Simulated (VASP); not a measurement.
The system is MnAu.

```
CELL_PARAMETERS angstrom
6.41552 0.00000 0.00000
0.00000 3.20776 0.00000
0.00000 0.00000 3.20776
ATOMIC_POSITIONS crystal
Mn 0.25000 0.50000 0.50000
Mn 0.75000 0.50000 0.50000
Au 0.00000 0.00000 0.00000
Au 0.50000 0.00000 0.00000
```

Base run:

- Program: VASP 6.6.1
- Functional: r2SCAN
- Potentials or basis: VASP PAW PBE potentials, release 64 (Mn_pv, Au)
- Cutoff: 550 eV
- k mesh: 3 × 6 × 6
- Occupations: methfessel-paxton, width 0.01 eV
- Spin: collinear spin, antiferromagnetic start
- Starting moments: [4.8, -4.8, 0.0, 0.0] μB

Its results: pressure -0.5 GPa; net moment 0.00 μB per cell; site moments Mn +4.17, -4.17; Au +0.00 μB.

Question: The run is repeated on the same cell with these changes: spin from collinear spin, antiferromagnetic start to collinear spin, ferromagnetic start; moments at the start from [4.8, -4.8, 0.0, 0.0] to [4.8, 4.8, 0.0, 0.0]. What comes out?

Answer: Pressure 1.3 GPa; net moment 8.80 μB per cell; site moments Mn +4.20; Au +0.06 μB.

Caveats: the PAW data sets were made with another functional, which shifts forces and pressure a little; the antiferromagnetic order is the one typed at the start, and another may lie lower (at least some runs).

Of two timed runs behind this (r2SCAN single point; inputs of 4 atoms), the shorter needed 3.8 min of wall time and the longer 4.9 min, on one MPI rank of virtual AMD Turin. Launch command: `mpirun -np 1 vasp_std > vasp.out`. The hosts were shared, so the times are rough.
